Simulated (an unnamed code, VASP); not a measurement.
# SiC in VASP and in the unnamed code

```xyz
2
Lattice="3.0160 0.0000 0.0000 -1.5080 2.6119 0.0000 0.0000 0.0000 28.0000" Properties=species:S:1:pos:R:3 pbc="T T T"
C     0.0000    1.7413   14.2145
Si    1.5080    0.8706   13.7855
```

Alike in both runs: task single point; functional PBE; dispersion D3(BJ); k mesh 9 × 9 × 1; occupations gaussian, width 0.02 eV; no spin polarisation.

```csv
,VASP,unnamed code
version,VASP 6.6.1,unnamed code
potentials or method,"VASP PAW PBE potentials, release 64 (C, Si), cutoff 520 eV","scalar-relativistic, plane waves, PAW"
valence electrons in the cell,8,8
```

VASP gave:

| Property | Result |
| --- | --- |
| gap on the k mesh at the Fermi level (eV) | 1.81 |
| least direct gap on the mesh (eV) | 1.89 |
| rms of the force components (eV/Å) | 1.295 |

**Question.** Which values does the unnamed code return?

**Answer.** gap on the k mesh at the Fermi level (eV): 1.82; least direct gap on the mesh (eV): 1.90; rms of the force components (eV/Å): 1.288.

Atom by atom the forces differ by 0.008 eV/Å (rms over components).

Run times:

|  | VASP | unnamed code |
| --- | --- | --- |
| wall time | not given | 0.81 s |
| run on | 1 core | 4 threads |
| processor | Intel Xeon Platinum 8559C (Emerald Rapids) | Intel Xeon 6975P-C (Granite Rapids) |
| launch command | `mpirun -np 1 vasp_std > vasp.out` | `dft run input.yaml --threads 4 --pin off --max-ram 12288MiB --backend cpu --events-out ev --progress --plain --runs-dir out` |

Each time is that of a single run on a shared host, so it is rough. A time includes anything else that the run computed. The unnamed code was a development build.
